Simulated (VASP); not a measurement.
# BaSb3F (Cm) in VASP: single point with PBE

Aim: the single point of BaSb3F with PBE.

Program: VASP 6.6.1. These are calculated values, not measurements. Logs are shortened: lines on timing, memory, paths and dates and some standing lists are left out, and cuts for length are marked.

## Step 1: The cell of the first run

The structure is monoclinic, space group Cm (No. 8). The conventional cell has a = 6.827 Å, b = 7.639 Å, c = 6.760 Å, α = 90.00°, β = 109.05°, γ = 90.00°. Within 3.1 Å of Ba (site symmetry m) lie 1 F at 2.36 Å. Sb (site symmetry 1) has 5 Sb at 2.84 to 3.48 Å and 3 Ba at 3.74 to 4.00 Å and 3 F at 3.76 to 4.13 Å within 4.2 Å. Sb (site symmetry m) has 1 F at 2.33 Å and 2 Sb at 2.84 Å within 3.1 Å. Within 3.1 Å of F (site symmetry m) lie 1 Sb at 2.33 Å and 1 Ba at 2.36 Å.

The cell was generated, and may not be a known phase.

## Step 2: Single point, PBE

Contents of INCAR:

```
PREC     = Accurate       # precision mode
ENCUT    = 600            # plane-wave cutoff, eV
EDIFF    = 1E-6           # SCF threshold, eV
ISMEAR   = 0              # smearing method
SIGMA    = 0.1            # smearing width, eV
LREAL    = F              # projectors in reciprocal space
LASPH    = T              # aspherical terms in the spheres
NELM     = 120            # most SCF steps
ALGO     = Normal         # electronic algorithm
ISIF     = 2              # what is computed and relaxed
LWAVE    = F              # write WAVECAR
LCHARG   = F              # write CHGCAR
GGA      = PE             # functional
NBANDS   = 24             # bands
GGA_COMPAT= F
```

Contents of KPOINTS:

```
Automatic mesh
0
Gamma
  3 3 3
```

Contents of POSCAR:

```
BaSb3F
1.0
    3.3485972757     -3.8196969590      0.6620138987
    3.3485972757      3.8196969590      0.6620138987
    0.9255641579      0.0000000000      6.6966882103
Ba Sb F
1 3 1
Direct
    0.3801545799      0.3801545799      0.7662777975
    0.4203818162      0.0121722359      0.3426582955
    0.6739227671      0.6739227671      1.1065844345
    0.0121722359      0.4203818162      0.3426582955
    1.0140886010      1.0140886010      0.8774501970
```

Potentials or basis: VASP PAW PBE potentials, release 64 (Ba_sv, Sb, F).

On the command line:

```bash
cat potpaw_PBE.64/Ba_sv/POTCAR potpaw_PBE.64/Sb/POTCAR potpaw_PBE.64/F/POTCAR > POTCAR
mpirun -np 1 vasp_std > vasp.out
```

OUTCAR:

```text
PREC = Accurate
   ENCUT = 600
   EDIFF = 1E-6
   ISMEAR = 0
   LREAL = F
   LASPH = T
   NELM = 120
   ISIF = 2
   GGA = PE

 ion  position               nearest neighbor table
   1  0.380  0.380  0.766-   5 2.36   3 3.51   4 3.74   2 3.74   4 3.78   2 3.78   2 4.00   4 4.00
                             3 4.25
   2  0.420  0.012  0.343-   3 2.84   4 3.12   3 3.39   4 3.48   4 3.48   1 3.74   1 3.78   1 4.00

   3  0.674  0.674  0.107-   5 2.33   4 2.84   2 2.84   2 3.39   4 3.39   1 3.51   1 4.25
   4  0.012  0.420  0.343-   3 2.84   2 3.12   3 3.39   2 3.48   2 3.48   1 3.74   1 3.78   1 4.00

   5  0.014  0.014  0.877-   3 2.33   1 2.36

  LATTYP: Found a base centered monoclinic cell.
 ALAT       =     6.8268194987
 B/A-ratio  =     1.1190267912
 C/A-ratio  =     0.9902631486
 COS(beta)  =    -0.3264298621

  Lattice vectors:

 A1 = (  -3.3485972757,   3.8196969590,  -0.6620138987)
 A2 = (  -3.3485972757,  -3.8196969590,  -0.6620138987)
 A3 = (   0.9255641579,   0.0000000000,   6.6966882103)

Analysis of symmetry for initial positions (statically):
=====================================================================
 Subroutine PRICEL returns:
 Original cell was already a primitive cell.

 Routine SETGRP: Setting up the symmetry group for a
 base centered monoclinic supercell.

 Subroutine GETGRP returns: Found  2 space group operations
 (whereof  2 operations were pure point group operations)
 out of a pool of  4 trial point group operations.

The static configuration has the point symmetry C_1h.

Analysis of symmetry for dynamics (positions and initial velocities):
=====================================================================
 Subroutine PRICEL returns:
 Original cell was already a primitive cell.

 Routine SETGRP: Setting up the symmetry group for a
 base centered monoclinic supercell.

 Subroutine GETGRP returns: Found  2 space group operations
 (whereof  2 operations were pure point group operations)
 out of a pool of  4 trial point group operations.

The dynamic configuration has the point symmetry C_1h.

 Subroutine INISYM returns: Found  2 space group operations
 (whereof  2 operations are pure point group operations),
 and found     1 'primitive' translations

----------------------------------------------------------------------------------------

                                     Primitive cell

  volume of cell :     166.6287

  direct lattice vectors                    reciprocal lattice vectors
     3.348597276 -3.819696959  0.662013899     0.153510845 -0.130900437 -0.021217075
     3.348597276  3.819696959  0.662013899     0.153510845  0.130900437 -0.021217075
     0.925564158  0.000000000  6.696688210    -0.030351215  0.000000000  0.153522452

  length of vectors
     5.122641016  5.122641016  6.760347772     0.202856275  0.202856275  0.156493897

  position of ions in fractional coordinates (direct lattice)
     0.380154580  0.380154580  0.766277798
     0.420381816  0.012172236  0.342658296
     0.673922767  0.673922767  0.106584435
     0.012172236  0.420381816  0.342658296
     0.014088601  0.014088601  0.877450197

  ion indices of the primitive-cell ions
   primitive index   ion index
                 1           1
                 2           2
                 3           3
                 4           4
                 5           5

----------------------------------------------------------------------------------------

 KPOINTS: Automatic mesh

Automatic generation of k-mesh.
 Grid dimensions read from file:
 generate k-points for:    3    3    3

 Generating k-lattice:

  Cartesian coordinates                     Fractional coordinates (reciprocal lattice)
     0.051170282 -0.043633479 -0.007072358     0.333333333 -0.000000000 -0.000000000
     0.051170282  0.043633479 -0.007072358    -0.000000000  0.333333333 -0.000000000
    -0.010117072  0.000000000  0.051174151     0.000000000  0.000000000  0.333333333

  Length of vectors
     0.067618758  0.067618758  0.052164632

  Shift w.r.t. Gamma in fractional coordinates (k-lattice)
     0.000000000  0.000000000  0.000000000

 Subroutine IBZKPT returns following result:
 ===========================================

 Found     10 irreducible k-points:

 Following reciprocal coordinates:
            Coordinates               Weight
  0.000000  0.000000  0.000000      1.000000
  0.333333 -0.000000  0.000000      4.000000
  0.333333  0.333333  0.000000      2.000000
 -0.333333  0.333333  0.000000      2.000000
  0.000000  0.000000  0.333333      2.000000
  0.333333 -0.000000  0.333333      4.000000
 -0.333333  0.000000  0.333333      4.000000
  0.333333  0.333333  0.333333      2.000000
 -0.333333  0.333333  0.333333      4.000000
 -0.333333 -0.333333  0.333333      2.000000
   k-points           NKPTS =     10   k-points in BZ     NKDIM =     10   number of bands    NBANDS=     24
   number of dos      NEDOS =    301   number of ions     NIONS =      5
   total plane-waves  NPLWV =  95256
   dimension x,y,z NGX =    42 NGY =   42 NGZ =   54
   dimension x,y,z NGXF=    84 NGYF=   84 NGZF=  108
   ions per type =               1   3   1
   NGX,Y,Z   is equivalent  to a cutoff of  13.63, 13.63, 13.28 a.u.
   NGXF,Y,Z  is equivalent  to a cutoff of  27.26, 27.26, 26.56 a.u.
 SYSTEM =  unknown system
   PREC   = accura    normal or accurate (medium, high low for compatibility)
   ISTART =      0    job   : 0-new  1-cont  2-samecut
   ICHARG =      2    charge: 1-file 2-atom 10-const
   ISPIN  =      1    spin polarized calculation?
   LNONCOLLINEAR =      F non collinear calculations
   LSORBIT =      F    spin-orbit coupling
   LASPH  =      T    aspherical Exc in radial PAW
   ENCUT  =  600.0 eV  44.10 Ry    6.64 a.u.  10.23 10.23 13.50*2*pi/ulx,y,z
   NELM   =    120;   NELMIN=  2; NELMDL= -5     # of ELM steps
   EDIFF  = 0.1E-05   stopping-criterion for ELM
   LREAL  =      F    real-space projection
   EDIFFG = 0.1E-04   stopping-criterion for IOM
   NSW    =      0    number of steps for IOM
   IBRION =     -1    ionic relax: 0-MD 1-quasi-New 2-CG
   NFREE  =      0    steps in history (QN), initial steepest desc. (CG)
   ISIF   =      2    stress and relaxation
   ISYM   =      2    0-nonsym 1-usesym 2-fastsym
   POTIM  = 0.5000    time-step for ionic-motion
   TEBEG  =    0.0;   TEEND  =   0.0 temperature during run
   PSTRESS=    0.0 pullay stress
   NELECT =      32.0000    total number of electrons
   NUPDOWN=      -1.0000    fix difference up-down
   EMIN   =  10.00;   EMAX   =-10.00  energy-range for DOS
   EFERMI =   0.00;   METHOD = LEGACY
   ISMEAR =     0;   SIGMA  =   0.10  broadening in eV -4-tet -1-fermi 0-gaus
   EFERMI_NEDOS =   21; number of points for ismear=-14 and -15
   IALGO  =     38    algorithm
   IMIX   =      4    mixing-type and parameters
     AMIX     =   0.40;   BMIX     =  1.00
     AMIX_MAG =   1.60;   BMIX_MAG =  1.00
  volume/ion in A,a.u.               =      33.33       224.89
  Fermi-wavevector in a.u.,A,eV,Ry     =   0.944514  1.784872 12.137836  0.892106
  Thomas-Fermi vector in A             =   2.072326
   LORBIT       =      0    0 simple, 1 ext, 2 COOP (PROOUT), +10 PAW based schemes
   GGA     = PE    functional components
   LHFCALC =     F    Hartree Fock is set to
   AEXX    =    0.0000 exact exchange contribution
   IVDW    =     0    specifies the selected vdW correction
   LEPSILON=     F    determine dielectric tensor
   LRPA    =     F    only Hartree local field effects (RPA)
 non-spin polarized calculation
 Gauss-broadening in eV      SIGMA  =   0.10
  energy-cutoff  :      600.00
  volume of cell :      166.63
 maximum number of plane-waves:      5572
 NGX is ok and might be reduce to    42
   NGX = 21   NGY = 21   NGZ = 27

 number of electron      32.0000001 magnetization

 Free energy of the ion-electron system (eV)
  ---------------------------------------------------
  ext. energy  EPLUGINS =         0.00000000
  ---------------------------------------------------
  free energy    TOTEN  =       -20.86945050 eV

  energy without entropy =      -20.84413340  energy(sigma->0) =      -20.85679195

 E-fermi :   4.2000     XC(G=0):  -8.4791

 val. band max:        4.1878737768   @ k =   0.3333  -0.0000   0.0000
 cond. band min:       4.2002346895   @ k =   0.3333  -0.0000   0.3333
 fundamental gap:      0.0123609127
 Fermi energy:         4.2000328599

 k-point     1 :       0.0000    0.0000    0.0000
  band No.  band energies     occupation
      1     -24.1629      2.00000
      2     -19.3274      2.00000
      3      -9.4087      2.00000
      4      -9.3656      2.00000
      5      -9.2570      2.00000
      6      -7.2138      2.00000
[... 16 lines left out ...]
     23       7.5457      0.00000
     24       8.3454      0.00000

 k-point     2 :       0.3333   -0.0000    0.0000
  band No.  band energies     occupation
      1     -24.1603      2.00000
      2     -19.3311      2.00000
      3      -9.4121      2.00000
      4      -9.3858      2.00000
      5      -9.2363      2.00000
      6      -6.7792      2.00000
[... 16 lines left out ...]
     23       8.1579      0.00000
     24       8.5418      0.00000

 k-point     3 :       0.3333    0.3333    0.0000
  band No.  band energies     occupation
      1     -24.1579      2.00000
      2     -19.3329      2.00000
      3      -9.4314      2.00000
      4      -9.3889      2.00000
      5      -9.2598      2.00000
      6      -6.3205      2.00000
[... 16 lines left out ...]
     23       8.4539      0.00000
     24       8.6205      0.00000
[... 136 lines left out ...]
 k-point     9 :      -0.3333    0.3333    0.3333
  band No.  band energies     occupation
      1     -24.1581      2.00000
      2     -19.3313      2.00000
      3      -9.4363      2.00000
      4      -9.4240      2.00000
      5      -9.2685      2.00000
      6      -6.2388      2.00000
[... 16 lines left out ...]
     23       8.1786      0.00000
     24       8.5395      0.00000

 k-point    10 :      -0.3333   -0.3333    0.3333
  band No.  band energies     occupation
      1     -24.1579      2.00000
      2     -19.3328      2.00000
      3      -9.4287      2.00000
      4      -9.4194      2.00000
      5      -9.2641      2.00000
      6      -6.2559      2.00000
[... 16 lines left out ...]
     23       8.6176      0.00000
     24       8.7887      0.00000

------------------------ aborting loop because EDIFF is reached ----------------------------------------

  FORCE on cell =-STRESS in cart. coord.  units (eV):
  Direction    XX          YY          ZZ          XY          YZ          ZX
  --------------------------------------------------------------------------------------
  -------------------------------------------------------------------------------------
  Total        0.6198856      0.0418548      0.4550284      0.0000000      0.0000000      0.1067357
  in kB        5.9603564      0.4024442      4.3752127      0.0000000      0.0000000      1.0262910
  external PRESSURE =       3.5793377 kB  Pullay stress =       0.0000000 kB

 VOLUME and BASIS-vectors are now :
 -----------------------------------------------------------------------------
  energy-cutoff  :      600.00
  volume of cell :      166.63
      direct lattice vectors                 reciprocal lattice vectors
     3.348597276 -3.819696959  0.662013899     0.153510845 -0.130900437 -0.021217075
     3.348597276  3.819696959  0.662013899     0.153510845  0.130900437 -0.021217075
     0.925564158  0.000000000  6.696688210    -0.030351215  0.000000000  0.153522452

 POSITION                                       TOTAL-FORCE (eV/Angst)
 -----------------------------------------------------------------------------------
      3.25521      0.00000      5.63486         0.323409      0.000000     -0.024528
      1.76560     -1.55924      2.58103         0.001377      0.016208      0.008395
      4.61204      0.00000      1.60606         0.075420      0.000000     -0.063200
      1.76560      1.55924      2.58103         0.001377     -0.016208      0.008395
      0.90649      0.00000      5.89466        -0.401582      0.000000      0.070939
 -----------------------------------------------------------------------------------
    total drift:                               -0.000683     -0.000000     -0.000001

  FREE ENERGIE OF THE ION-ELECTRON SYSTEM (eV)
  ---------------------------------------------------
  free  energy   TOTEN  =       -20.8694505041 eV

  energy  without entropy=      -20.8441333972  energy(sigma->0) =      -20.85679195
```

It took 53 s on 1 thread of Intel Xeon (Emerald Rapids), shared host; peak memory 0.32 GiB.

Results:

```yaml
Free_energy: -20.8695 eV
Pressure: 0.4 GPa
Largest_force: 0.408 eV/Å
Band_gap_on_the_k_mesh: zero (bands 16 and 17 overlap by 0.51 eV)
```

Forces in eV/Å, atoms in the order of the input:
```
Ba   0.323  0.000 -0.025
Sb   0.001  0.016  0.008
Sb   0.075  0.000 -0.063
Sb   0.001 -0.016  0.008
F   -0.402  0.000  0.071
```

Caveat: the k points lie up to 0.42 Å⁻¹ apart, too coarse for converged energies and pressures of a metal; spin-orbit coupling is left out, which moves the levels of the heavy elements.
